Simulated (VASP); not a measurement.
A run of VASP 6.6.1 is set up as follows.

The input INCAR:

```
ALGO = Normal
EDIFF = 1E-6
ENCUT = 520
GGA = RP
ISIF = 2
ISMEAR = -1
LASPH = T
LCHARG = T
LELF = T
LREAL = F
LVHAR = T
LWAVE = F
NBANDS = 12
NELM = 100
PREC = Accurate
SIGMA = 0.1
```

File KPOINTS:

```
k-points
0
Gamma
  17 17 17
```

POSCAR

```
Mn
1.0
    0.0000000000      1.7400020693      1.7400020693
    1.7400020693      0.0000000000      1.7400020693
    1.7400020693      1.7400020693      0.0000000000
Mn
1
Direct
    0.0000000000      0.0000000000      0.0000000000
```

Potentials or basis: VASP PAW PBE potentials, release 64 (Mn_pv).

Command:

```console
$ cat potpaw_PBE.64/Mn_pv/POTCAR > POTCAR
$ mpirun -np 1 vasp_std > vasp.out
```

(1) Predict the pressure.

## Answers

(1) 11.9 GPa.

Caveat: the PAW data sets were made with another functional, which shifts forces and pressure a little; the run has no spin polarisation.

Run time: the RPBE single point behind this needed 13 s (wall time) on one MPI rank of AMD EPYC 7R13 (Zen 3). The host was shared with other jobs, which can slow a run.
